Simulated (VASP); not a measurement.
# AlGaN2 (Pmm2) in VASP: a series of runs

AlGaN2 is run at these levels: LDA; tasks: single point.

All numbers are computed with VASP 6.6.1; they aren't measurements. Logs are shortened: lines on timing, memory, paths and dates and some standing lists are left out, and cuts for length are marked.

### 1 The cell of the first run

The structure is orthorhombic, space group Pmm2 (No. 25). The conventional cell has a = 3.053 Å, b = 3.109 Å, c = 4.437 Å, α = 90.00°, β = 90.00°, γ = 90.00°. Al (site symmetry mm2) has 4 N at 1.87 to 1.88 Å within 2.5 Å. Ga (site symmetry mm2) has 4 N at 1.92 to 1.93 Å within 2.5 Å. Within 2.5 Å of N (site symmetry mm2) lie 2 Al at 1.88 Å and 2 Ga at 1.92 Å. Within 2.5 Å of N (site symmetry mm2) lie 2 Al at 1.87 Å and 2 Ga at 1.93 Å.

### 2 Single point, LDA

Input file INCAR:

```
SYSTEM = AlGaN2
PREC = Accurate
ENCUT = 520
EDIFF = 1E-6
ISMEAR = 0
SIGMA = 0.02
LREAL = .FALSE.
LASPH = .TRUE.
NELM = 100
ALGO = Normal
ISIF = 2
LWAVE = .FALSE.
LCHARG = .FALSE.
NBANDS = 21
```

Input file KPOINTS:

```
Automatic mesh
0
G
  8 8 6
  0 0 0
```

Input file POSCAR:

```
AlGaN2
1.0
    3.0529807376      0.0000000000      0.0000000000
    0.0000000000      3.1088688204      0.0000000000
    0.0000000000      0.0000000000      4.4371136459
Al Ga N
1 1 2
Direct
    0.5000000000      0.5000000000      0.5012485388
    0.0000000000      0.0000000000      0.0015197426
    0.5000000000      0.0000000000      0.7389745811
    0.0000000000      0.5000000000      0.2582571374
```

Potentials or basis: VASP PAW LDA potentials, release 64 (Al, Ga_d, N).

On the command line:

```sh
$ cat potpaw_LDA.64/Al/POTCAR potpaw_LDA.64/Ga_d/POTCAR potpaw_LDA.64/N/POTCAR > POTCAR
$ mpirun -np 1 vasp_std > vasp.out
```

OUTCAR:

```text
SYSTEM = AlGaN2
   PREC = Accurate
   ENCUT = 520
   EDIFF = 1E-6
   ISMEAR = 0
   LREAL = .FALSE.
   LASPH = .TRUE.
   NELM = 100
   ISIF = 2

 ion  position               nearest neighbor table
   1  0.500  0.500  0.501-   4 1.87   4 1.87   3 1.88   3 1.88   2 3.11   2 3.11   2 3.11   2 3.11
                             2 3.11   2 3.11   2 3.11   2 3.11
   2  0.000  0.000  0.002-   3 1.92   3 1.92   4 1.93   4 1.93   1 3.11   1 3.11   1 3.11   1 3.11
                             1 3.11   1 3.11   1 3.11   1 3.11
   3  0.500  0.000  0.739-   1 1.88   1 1.88   2 1.92   2 1.92
   4  0.000  0.500  0.258-   1 1.87   1 1.87   2 1.93   2 1.93

  LATTYP: Found a simple orthorhombic cell.
 ALAT       =     3.0529807376
 B/A-ratio  =     1.0183060712
 C/A-ratio  =     1.4533709929

  Lattice vectors:

 A1 = (   3.0529807376,   0.0000000000,   0.0000000000)
 A2 = (   0.0000000000,   3.1088688204,   0.0000000000)
 A3 = (   0.0000000000,   0.0000000000,   4.4371136459)

Analysis of symmetry for initial positions (statically):
=====================================================================
 Subroutine PRICEL returns:
 Original cell was already a primitive cell.

 Routine SETGRP: Setting up the symmetry group for a
 simple orthorhombic supercell.

 Subroutine GETGRP returns: Found  4 space group operations
 (whereof  4 operations were pure point group operations)
 out of a pool of  8 trial point group operations.

The static configuration has the point symmetry C_2v.

Analysis of symmetry for dynamics (positions and initial velocities):
=====================================================================
 Subroutine PRICEL returns:
 Original cell was already a primitive cell.

 Routine SETGRP: Setting up the symmetry group for a
 simple orthorhombic supercell.

 Subroutine GETGRP returns: Found  4 space group operations
 (whereof  4 operations were pure point group operations)
 out of a pool of  8 trial point group operations.

The dynamic configuration has the point symmetry C_2v.

 Subroutine INISYM returns: Found  4 space group operations
 (whereof  4 operations are pure point group operations),
 and found     1 'primitive' translations

----------------------------------------------------------------------------------------

                                     Primitive cell

  volume of cell :      42.1141

  direct lattice vectors                    reciprocal lattice vectors
     3.052980738  0.000000000  0.000000000     0.327548742  0.000000000  0.000000000
     0.000000000  3.108868820  0.000000000     0.000000000  0.321660404  0.000000000
     0.000000000  0.000000000  4.437113646     0.000000000  0.000000000  0.225371735

  length of vectors
     3.052980738  3.108868820  4.437113646     0.327548742  0.321660404  0.225371735

  position of ions in fractional coordinates (direct lattice)
     0.500000000  0.500000000  0.501248539
     0.000000000  0.000000000  0.001519743
     0.500000000  0.000000000  0.738974581
     0.000000000  0.500000000  0.258257137

  ion indices of the primitive-cell ions
   primitive index   ion index
                 1           1
                 2           2
                 3           3
                 4           4

----------------------------------------------------------------------------------------

 KPOINTS: Automatic mesh

Automatic generation of k-mesh.
 Grid dimensions read from file:
 generate k-points for:    8    8    6

 Generating k-lattice:

  Cartesian coordinates                     Fractional coordinates (reciprocal lattice)
     0.040943593  0.000000000  0.000000000     0.125000000  0.000000000  0.000000000
     0.000000000  0.040207550  0.000000000     0.000000000  0.125000000  0.000000000
     0.000000000  0.000000000  0.037561956     0.000000000  0.000000000  0.166666667

  Length of vectors
     0.040943593  0.040207550  0.037561956

  Shift w.r.t. Gamma in fractional coordinates (k-lattice)
     0.000000000  0.000000000  0.000000000

 Subroutine IBZKPT returns following result:
 ===========================================

 Found    100 irreducible k-points:

 Following reciprocal coordinates:
            Coordinates               Weight
  0.000000  0.000000  0.000000      1.000000
  0.125000  0.000000  0.000000      2.000000
  0.250000  0.000000  0.000000      2.000000
  0.375000  0.000000  0.000000      2.000000
  0.500000  0.000000  0.000000      1.000000
  0.000000  0.125000  0.000000      2.000000
[... 16 lines left out ...]
  0.250000  0.500000  0.000000      2.000000
  0.375000  0.500000  0.000000      2.000000
 [... further k-points ...]
   k-points           NKPTS =    100   k-points in BZ     NKDIM =    100   number of bands    NBANDS=     21
   number of dos      NEDOS =    301   number of ions     NIONS =      4
   total plane-waves  NPLWV =  20736
   dimension x,y,z NGX =    24 NGY =   24 NGZ =   36
   dimension x,y,z NGXF=    48 NGYF=   48 NGZF=   72
   ions per type =               1   1   2
   NGX,Y,Z   is equivalent  to a cutoff of  13.07, 12.83, 13.49 a.u.
   NGXF,Y,Z  is equivalent  to a cutoff of  26.14, 25.67, 26.98 a.u.
 SYSTEM =  AlGaN2
   PREC   = accura    normal or accurate (medium, high low for compatibility)
   ISTART =      0    job   : 0-new  1-cont  2-samecut
   ICHARG =      2    charge: 1-file 2-atom 10-const
   ISPIN  =      1    spin polarized calculation?
   LNONCOLLINEAR =      F non collinear calculations
   LSORBIT =      F    spin-orbit coupling
   LASPH  =      T    aspherical Exc in radial PAW
   ENCUT  =  520.0 eV  38.22 Ry    6.18 a.u.   5.68  5.78  8.25*2*pi/ulx,y,z
   NELM   =    100;   NELMIN=  2; NELMDL= -5     # of ELM steps
   EDIFF  = 0.1E-05   stopping-criterion for ELM
   LREAL  =      F    real-space projection
   EDIFFG = 0.1E-04   stopping-criterion for IOM
   NSW    =      0    number of steps for IOM
   IBRION =     -1    ionic relax: 0-MD 1-quasi-New 2-CG
   NFREE  =      0    steps in history (QN), initial steepest desc. (CG)
   ISIF   =      2    stress and relaxation
   ISYM   =      2    0-nonsym 1-usesym 2-fastsym
   POTIM  = 0.5000    time-step for ionic-motion
   TEBEG  =    0.0;   TEEND  =   0.0 temperature during run
   PSTRESS=    0.0 pullay stress
   NELECT =      26.0000    total number of electrons
   NUPDOWN=      -1.0000    fix difference up-down
   EMIN   =  10.00;   EMAX   =-10.00  energy-range for DOS
   EFERMI =   0.00;   METHOD = LEGACY
   ISMEAR =     0;   SIGMA  =   0.02  broadening in eV -4-tet -1-fermi 0-gaus
   EFERMI_NEDOS =   21; number of points for ismear=-14 and -15
   IALGO  =     38    algorithm
   IMIX   =      4    mixing-type and parameters
     AMIX     =   0.40;   BMIX     =  1.00
     AMIX_MAG =   1.60;   BMIX_MAG =  1.00
  volume/ion in A,a.u.               =      10.53        71.05
  Fermi-wavevector in a.u.,A,eV,Ry     =   1.393981  2.634243 26.438621  1.943184
  Thomas-Fermi vector in A             =   2.517575
   LORBIT       =      0    0 simple, 1 ext, 2 COOP (PROOUT), +10 PAW based schemes
   GGA     = CA    functional components
   LHFCALC =     F    Hartree Fock is set to
   AEXX    =    0.0000 exact exchange contribution
   IVDW    =     0    specifies the selected vdW correction
   LEPSILON=     F    determine dielectric tensor
   LRPA    =     F    only Hartree local field effects (RPA)
 non-spin polarized calculation
 Gauss-broadening in eV      SIGMA  =   0.02
  energy-cutoff  :      520.00
  volume of cell :       42.11
 maximum number of plane-waves:      1152
 NGX is ok and might be reduce to    24
   NGX = 11   NGY = 11   NGZ = 17

 number of electron      25.9999997 magnetization

 Free energy of the ion-electron system (eV)
  ---------------------------------------------------
  ext. energy  EPLUGINS =         0.00000000
  ---------------------------------------------------
  free energy    TOTEN  =       -30.29554735 eV

  energy without entropy =      -30.29554735  energy(sigma->0) =      -30.29554735

 E-fermi :   5.9831     XC(G=0): -11.8978

 val. band max:        5.8823775126   @ k =   0.0000   0.0000   0.0000
 cond. band min:       8.9039739253   @ k =   0.0000   0.0000   0.0000
 fundamental gap:      3.0215964127
 Fermi energy:         5.9830583428

 k-point     1 :       0.0000    0.0000    0.0000
  band No.  band energies     occupation
      1      -9.8618      2.00000
      2      -8.3908      2.00000
      3      -7.3163      2.00000
      4      -7.3151      2.00000
      5      -7.2720      2.00000
      6      -7.0919      2.00000
[... 13 lines left out ...]
     20      18.4205      0.00000
     21      20.8701      0.00000

 k-point     2 :       0.1250    0.0000    0.0000
  band No.  band energies     occupation
      1      -9.7147      2.00000
      2      -8.3870      2.00000
      3      -7.3301      2.00000
      4      -7.3130      2.00000
      5      -7.2430      2.00000
      6      -7.1059      2.00000
[... 13 lines left out ...]
     20      18.2356      0.00000
     21      20.4205      0.00000

 k-point     3 :       0.2500    0.0000    0.0000
  band No.  band energies     occupation
      1      -9.3243      2.00000
      2      -8.3904      2.00000
      3      -7.3198      2.00000
      4      -7.3049      2.00000
      5      -7.1503      2.00000
      6      -7.1395      2.00000
[... 13 lines left out ...]
     20      17.7005      0.00000
     21      19.3910      0.00000
[... 457 lines left out ...]
 k-point    23 :       0.2500    0.5000    0.0000
  band No.  band energies     occupation
      1      -8.4701      2.00000
      2      -8.3891      2.00000
      3      -7.2634      2.00000
      4      -7.2626      2.00000
      5      -7.1831      2.00000
      6      -6.2077      2.00000
[... 13 lines left out ...]
     20      19.3107      0.00000
     21      19.4541      0.00000

 k-point    24 :       0.3750    0.5000    0.0000
  band No.  band energies     occupation
      1      -8.3483      2.00000
      2      -8.3477      2.00000
      3      -7.3203      2.00000
      4      -7.1742      2.00000
      5      -7.1525      2.00000
      6      -5.8493      2.00000
[... 13 lines left out ...]
     20      20.2352      0.00000
     21      20.2388      0.00000

 [... further k-points ...]

------------------------ aborting loop because EDIFF is reached ----------------------------------------

  FORCE on cell =-STRESS in cart. coord.  units (eV):
  Direction    XX          YY          ZZ          XY          YZ          ZX
  --------------------------------------------------------------------------------------
  -------------------------------------------------------------------------------------
  Total        1.9546407      0.2283323      0.2510808      0.0000000      0.0000000      0.0000000
  in kB       74.3619057      8.6866235      9.5520600      0.0000000      0.0000000      0.0000000
  external PRESSURE =      30.8668631 kB  Pullay stress =       0.0000000 kB

 VOLUME and BASIS-vectors are now :
 -----------------------------------------------------------------------------
  energy-cutoff  :      520.00
  volume of cell :       42.11
      direct lattice vectors                 reciprocal lattice vectors
     3.052980738  0.000000000  0.000000000     0.327548742  0.000000000  0.000000000
     0.000000000  3.108868820  0.000000000     0.000000000  0.321660404  0.000000000
     0.000000000  0.000000000  4.437113646     0.000000000  0.000000000  0.225371735

 POSITION                                       TOTAL-FORCE (eV/Angst)
 -----------------------------------------------------------------------------------
      1.52649      1.55443      2.22410         0.000000      0.000000      0.004957
      0.00000      0.00000      0.00674         0.000000      0.000000      0.003932
      1.52649      0.00000      3.27891         0.000000      0.000000     -0.035240
      0.00000      1.55443      1.14592         0.000000      0.000000      0.026351
 -----------------------------------------------------------------------------------
    total drift:                                0.000000      0.000000      0.000085

  FREE ENERGIE OF THE ION-ELECTRON SYSTEM (eV)
  ---------------------------------------------------
  free  energy   TOTEN  =       -30.2955473522 eV

  energy  without entropy=      -30.2955473522  energy(sigma->0) =      -30.29554735
```

Run time: 1.9 min. Hardware: 1 thread of Intel Xeon 8259CL, shared host; peak memory 0.2 GiB.

What came out:

| Quantity | Value |
| --- | --- |
| Free energy | -30.2955 eV |
| Pressure | 3.1 GPa |
| Largest force | 0.035 eV/Å |
| Band gap on the k mesh | 3.02 eV |

Forces in eV/Å, atoms in the order of the input:
```
Al   0.000  0.000  0.005
Ga   0.000  0.000  0.004
N    0.000  0.000 -0.035
N    0.000  0.000  0.026
```

Stress tensor (GPa, compression positive):
```
7.44 0.00 0.00
0.00 0.87 0.00
0.00 0.00 0.96
```

Caveat: the stress differs along the axes, from 1 to 7 GPa. A k mesh can miss the band edges.

### 3 Single point, LDA (uniaxial strain along a: +2.0 %, then relaxed in part)

Input file INCAR:

```
SYSTEM = AlGaN2
ALGO     = Normal         ! electronic algorithm
EDIFF    = 1E-6           ! SCF threshold, eV
ENCUT    = 520            ! plane-wave cutoff, eV
ISIF     = 2              ! what is computed and relaxed
ISMEAR   = 0              ! smearing method
LASPH    = .True.         ! aspherical terms in the spheres
LCHARG   = .False.        ! write CHGCAR
LREAL    = .False.        ! projectors in reciprocal space
LWAVE    = .False.        ! write WAVECAR
NBANDS   = 21             ! bands
NELM     = 100            ! most SCF steps
PREC     = Accurate       ! precision mode
SIGMA    = 0.02           ! smearing width, eV
```

Input file KPOINTS:

```
k-points
0
Gamma
  8 8 6
  0 0 0
```

Input file POSCAR:

```
AlGaN2
1.0
    3.1775921963      0.0000000000      0.0000000000
    0.0000000000      3.1224507741      0.0000000000
    0.0000000000      0.0000000000      4.3282169515
Al Ga N
1 1 2
Direct
    0.5000000000      0.5000000000      0.4987821913
    0.0000000000      0.0000000000     -0.0014399504
    0.5000000000      0.0000000000      0.7410152348
    0.0000000000      0.5000000000      0.2616425243
```

Potentials or basis: VASP PAW LDA potentials, release 64 (Al, Ga_d, N).

On the command line:

```sh
$ cat potpaw_LDA.64/Al/POTCAR potpaw_LDA.64/Ga_d/POTCAR potpaw_LDA.64/N/POTCAR > POTCAR
$ mpirun -np 1 vasp_std > vasp.out
```

Wall time 96 s (1 thread of Intel Xeon 8259CL, shared host); peak memory 0.2 GiB.

Results (log left out):

* Free energy: -30.3020 eV
* Pressure: -1.1 GPa
* Largest force: 0.033 eV/Å
* Band gap on the k mesh: 2.95 eV

Forces in eV/Å, atoms in the order of the input:
```
Al   0.000  0.000 -0.004
Ga   0.000  0.000 -0.004
N    0.000  0.000 -0.025
N    0.000  0.000  0.033
```

Stress tensor (GPa, compression positive):
```
-5.06  0.00  0.00
 0.00  0.88  0.00
 0.00  0.00  0.83
```

Levels at points of the mesh, in eV from the valence-band top:
| k point | band 10 | band 11 | band 12 | band 13 | band 14 | band 15 | band 16 | band 17 |
| --- | --- | --- | --- | --- | --- | --- | --- | --- |
| (0.00, 0.00, 0.00) | -2.42 | -0.20 | -0.13 | 0.00 | 2.95 | 3.36 | 7.25 | 10.99 |
| (0.50, 0.00, 0.00) | -2.99 | -2.88 | -1.06 | -0.78 | 7.06 | 7.15 | 7.87 | 8.34 |
| (0.00, 0.50, 0.00) | -2.92 | -2.82 | -1.18 | -0.94 | 7.03 | 7.03 | 7.68 | 8.10 |
| (0.50, 0.50, 0.00) | -2.30 | -2.29 | -2.28 | -2.27 | 3.25 | 3.27 | 6.42 | 8.74 |
| (0.00, 0.00, 0.50) | -1.81 | -1.62 | -1.24 | -1.03 | 5.25 | 5.44 | 7.85 | 8.97 |
| (0.50, 0.00, 0.50) | -1.03 | -0.83 | -0.64 | -0.52 | 5.30 | 6.62 | 9.09 | 9.40 |
| (0.00, 0.50, 0.50) | -1.16 | -0.86 | -0.80 | -0.55 | 5.12 | 6.47 | 9.11 | 9.40 |
| (0.50, 0.50, 0.50) | -4.12 | -3.37 | -3.36 | -3.36 | 6.23 | 6.28 | 8.92 | 10.73 |

Caveat: the cell differs from its parent crystal (uniaxial strain along a: +2.0 %, then relaxed in part); the stress differs along the axes, from -5 to 1 GPa.

### 4 Single point, LDA (uniaxial strain along a: +2.0 %)

Input file INCAR:

```
PREC = Accurate
ENCUT = 520
EDIFF = 1E-6
ISMEAR = 0
SIGMA = 0.02
LREAL = F
LASPH = T
NELM = 100
ALGO = Normal
ISIF = 2
LWAVE = F
LCHARG = F
GGA = CA
NBANDS = 21
```

Input file KPOINTS:

```
regular mesh
0
Gamma
  8 8 6
```

Input file POSCAR:

```
AlGaN2
1.0
    3.1775921963      0.0000000000      0.0000000000
    0.0000000000      3.0997100346      0.0000000000
    0.0000000000      0.0000000000      4.3624085498
Al Ga N
1 1 2
Direct
    0.5000000000      0.5000000000      0.5000000000
    0.0000000000      0.0000000000      0.0000000000
    0.5000000000      0.0000000000      0.7400513254
    0.0000000000      0.5000000000      0.2599486746
```

On the command line:

```sh
$ cat potpaw_LDA.64/Al/POTCAR potpaw_LDA.64/Ga_d/POTCAR potpaw_LDA.64/N/POTCAR > POTCAR
$ mpirun -np 1 vasp_std > vasp.out
```

Run time: 94 s. Hardware: 1 thread of Intel Xeon 8259CL, shared host; peak memory 0.2 GiB.

The run converged. Its results:

```
Free energy            : -30.2955 eV
Pressure               : -1.0 GPa
Largest force          : 0.274 eV/Å
Band gap on the k mesh : 2.94 eV
```

Forces in eV/Å, atoms in the order of the input:
```
Al   0.000  0.000 -0.207
Ga   0.000  0.000 -0.244
N    0.000  0.000  0.177
N    0.000  0.000  0.274
```

Stress tensor (GPa, compression positive):
```
-6.91  0.00  0.00
 0.00  3.80  0.00
 0.00  0.00 -0.01
```

Levels at points of the mesh, in eV from the valence-band top:
| k point | band 9 | band 10 | band 11 | band 12 | band 13 | band 14 | band 15 | band 16 | band 17 | band 18 |
| --- | --- | --- | --- | --- | --- | --- | --- | --- | --- | --- |
| (0.00, 0.00, 0.00) | -2.64 | -2.34 | -0.23 | -0.11 | 0.00 | 2.94 | 3.38 | 7.38 | 10.87 | 11.26 |
| (0.50, 0.00, 0.00) | -4.51 | -3.04 | -2.94 | -1.02 | -0.74 | 7.09 | 7.19 | 7.97 | 8.46 | 10.32 |
| (0.00, 0.50, 0.00) | -4.50 | -2.97 | -2.87 | -1.13 | -0.90 | 7.02 | 7.06 | 7.73 | 8.09 | 10.24 |
| (0.50, 0.50, 0.00) | -5.10 | -2.35 | -2.33 | -2.31 | -2.31 | 3.20 | 3.26 | 6.35 | 8.69 | 12.34 |
| (0.00, 0.00, 0.50) | -2.54 | -1.79 | -1.57 | -1.22 | -0.98 | 5.22 | 5.38 | 7.90 | 9.06 | 11.28 |
| (0.50, 0.00, 0.50) | -6.38 | -1.00 | -0.85 | -0.60 | -0.56 | 5.32 | 6.66 | 9.09 | 9.38 | 10.29 |
| (0.00, 0.50, 0.50) | -6.31 | -1.11 | -0.93 | -0.75 | -0.64 | 5.09 | 6.45 | 9.10 | 9.40 | 9.76 |
| (0.50, 0.50, 0.50) | -4.47 | -4.12 | -3.37 | -3.37 | -3.35 | 6.14 | 6.21 | 8.90 | 10.77 | 11.24 |

Caveat: the cell differs from its parent crystal (uniaxial strain along a: +2.0 %); the stress differs along the axes, from -7 to 4 GPa. A k mesh can miss the band edges.

(Continued in part 2 of 2.)
